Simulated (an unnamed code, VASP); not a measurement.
## One calculation of In3As, two programs

```xyz
4
Lattice="3.1720 0.0000 0.0000 -1.5860 2.7470 0.0000 0.0000 0.0000 9.8427" Properties=species:S:1:pos:R:3 pbc="T T T"
In    1.5860    0.9157    4.9213
In    0.0000    1.8314    2.3812
In    0.0000    1.8314    7.4615
As    1.5860    0.9157    0.0000
```

Change from the starting cell: species swapped into the GaAg3 type (P-6m2, No. 187).

Alike in both runs: task relaxation of cell and atoms; functional PBE; k mesh 6 × 6 × 2; occupations gaussian, width 0.1 eV; no spin polarisation.

|  | VASP | unnamed code |
| --- | --- | --- |
| version | VASP 6.6.1 | unnamed code |
| potentials or method | VASP PAW PBE potentials, release 64 (In_d, As), cutoff 600 eV | scalar-relativistic, plane waves, PAW |
| valence electrons in the cell | 44 | 54 |

The unnamed code gave:

* gap on the k mesh at the Fermi level, each at its own relaxed structure (eV): none
* relaxed volume (Å³/atom): 25.13
* relaxed cell length with the largest relative difference (Å): 3.248

Task: Which values does VASP return?

Result: gap on the k mesh at the Fermi level, each at its own relaxed structure (eV): none; relaxed volume (Å³/atom): 25.27; relaxed cell length with the largest relative difference (Å): 3.255.

A gap of «none» marks a metal or a gap that the smearing closes. VASP's potentials hold 44 valence electrons a cell and the unnamed code's 54, so a difference there can come from the potentials and not from the codes.

The k mesh is coarse, so the values compare programs but aren't converged. Noted on VASP's run: the volume moved by over 15 %.

Run times:

- unnamed code: 18 s of wall time on 1 thread of an Arm Neoverse V2, started by `dft run input.yaml --threads 1 --pin off --max-ram 2560MiB --backend cpu --events-out ev --progress --plain --runs-dir out`.

Each time is that of a single run on a host shared with other jobs, which can slow it. The unnamed code's time covers its whole relaxation, of 5 steps. The unnamed code was a development build. These times show the scale of the cost.
